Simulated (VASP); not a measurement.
Cd4Se: relaxation of cell and atoms with PBE

The system is Cd4Se.

```
Cd Se
1.0
    -2.16750    2.16750    7.04628
     2.16750   -2.16750    7.04628
     2.16750    2.16750   -7.04628
Cd Se
4 1
Direct
  0.85209 0.35209 0.50000
  0.35209 0.85209 0.50000
  0.14791 0.64791 0.50000
  0.64791 0.14791 0.50000
  0.00000 0.00000 0.00000
```

The cell was generated, and may not be a known phase.

```
Program                : VASP 6.6.1
Task                   : relaxation of cell and atoms
Functional             : PBE
Potentials or basis    : VASP PAW PBE potentials, release 64 (Cd, Se)
Cutoff                 : 500 eV
k mesh                 : 6 × 6 × 6
Occupations            : gaussian, width 0.1 eV
Spin                   : no spin polarisation
Dipole correction      : no
Further INCAR settings : ALGO = Normal; EDIFF = 1e-07; IBRION = 2; EDIFFG = -0.04; NSW = 90; ISIF = 3
```

```yaml
Relaxed_volume: 26.74 Å³/atom
Relaxed_cell: a = 7.741 Å, b = 7.741 Å, c = 7.741 Å, α = 147.46°, β = 147.46°, γ = 46.69°
Space_group_after_relaxing_to_0.1_Å: I4/mmm (No. 139)
Energy_gained_by_relaxing: 0.7 meV/atom
Ionic_steps: 3
Pressure_after_relaxing: -0.2 GPa
Largest_force_after_relaxing: 0.033 eV/Å
Band_gap_on_the_k_mesh: zero (bands 27 and 28 overlap by 2.26 eV)
```

Forces in eV/Å, atoms in the order of the input:
```
Cd   0.000  0.000  0.033
Cd   0.000  0.000  0.033
Cd   0.000  0.000 -0.033
Cd   0.000  0.000 -0.033
Se   0.000  0.000  0.000
```

Step by step:
```
step  energy change (eV)  largest force (eV/Å)  pressure (GPa)  volume (Å³)
   1              0.0000                0.0895            0.25       132.41
   2             -0.0029                0.0534            0.00       133.20
   3             -0.0034                0.0327           -0.16       133.72
```

Final structure:
```yaml
crystal:
  lattice:
    - [-2.16885, 2.16885, 7.10695]
    - [2.16885, -2.16885, 7.10695]
    - [2.16885, 2.16885, -7.10695]
  atoms:
    - { symbol: Cd, position: [0.85260, 0.35260, 0.50000] }
    - { symbol: Cd, position: [0.35260, 0.85260, 0.50000] }
    - { symbol: Cd, position: [0.14740, 0.64740, 0.50000] }
    - { symbol: Cd, position: [0.64740, 0.14740, 0.50000] }
    - { symbol: Se, position: [0.00000, 0.00000, 0.00000] }
```

Levels at points of the mesh, in eV from the Fermi level:
| k point | band 23 | band 24 | band 25 | band 26 | band 27 | band 28 | band 29 | band 30 | band 31 | band 32 |
| --- | --- | --- | --- | --- | --- | --- | --- | --- | --- | --- |
| (0.00, 0.00, 0.00) | -5.45 | -2.10 | -2.10 | 0.39 | 0.53 | 1.53 | 1.53 | 1.77 | 2.17 | 4.58 |
| (0.50, 0.00, 0.00) | -4.63 | -4.13 | -1.82 | -1.79 | -1.75 | 1.27 | 2.37 | 4.09 | 4.75 | 4.81 |
| (0.50, 0.50, 0.00) | -4.07 | -3.71 | -2.37 | -1.33 | -1.28 | -0.48 | -0.28 | 0.67 | 2.43 | 3.21 |
| (0.50, 0.50, 0.50) | -3.28 | -2.50 | -2.25 | -2.25 | 1.34 | 2.72 | 2.72 | 3.08 | 3.08 | 3.27 |

It took 9.8 min on 1 thread of Oxide Virtual Turin-like Processor, with other jobs on the host, peak memory 0.43 GiB.
